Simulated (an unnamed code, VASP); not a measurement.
## One calculation of CuO, two programs

```
CELL_PARAMETERS angstrom
2.34465 -1.71340 0.00000
2.34465 1.71340 0.00000
-0.86055 0.00000 5.05944
ATOMIC_POSITIONS crystal
Cu 0.00320 0.49680 0.00000
Cu 0.49680 0.00320 0.50000
O 0.57140 0.40560 0.25370
O 0.40560 0.57140 0.75370
```

Alike in both runs: task single point; functional PBEsol; k mesh 10 × 10 × 6; occupations gaussian, width 0.1 eV; no spin polarisation.

```csv
,VASP,unnamed code
version,VASP 6.6.1,unnamed code
potentials or method,"VASP PAW PBE potentials, release 64 (Cu, O)","scalar-relativistic, plane waves, PAW"
plane-wave cutoff (eV),520,420
valence electrons in the cell,34,50
```

The unnamed code gave:

| Item | Value |
| --- | --- |
| gap on the k mesh at the Fermi level (eV) | none |
| pressure (GPa) | -2.7 |
| traceless stress, the component that is largest in VASP (GPa) | 2.20 |
| rms of the force components (eV/Å) | 0.424 |

**Question.** Which values does VASP return?

**Answer.** gap on the k mesh at the Fermi level (eV): none; pressure (GPa): -2.0; traceless stress, the component that is largest in VASP (GPa): 1.83; rms of the force components (eV/Å): 0.431.

VASP's potentials were made for PBE, not for PBEsol. Atom by atom the forces differ by 0.022 eV/Å (rms over components). A gap of «none» marks a metal or a gap that the smearing closes. VASP's potentials hold 34 valence electrons a cell and the unnamed code's 50, so a difference there can come from the potentials and not from the codes.

Cost of the runs:

|  | VASP | unnamed code |
| --- | --- | --- |
| wall time | not given | 24 s |
| run on | 1 core | 1 thread |
| processor | Intel Xeon 8259CL | Intel Xeon at 2.7 GHz |
| launch command | `mpirun -np 1 vasp_std > vasp.out` | `dft run input.yaml --threads 1 --pin off --max-ram 2560MiB --backend cpu --events-out ev --progress --plain --runs-dir out` |

Each run was timed once on a host shared with other jobs, which can slow it. A time includes anything else that the run computed. The unnamed code was a development build.
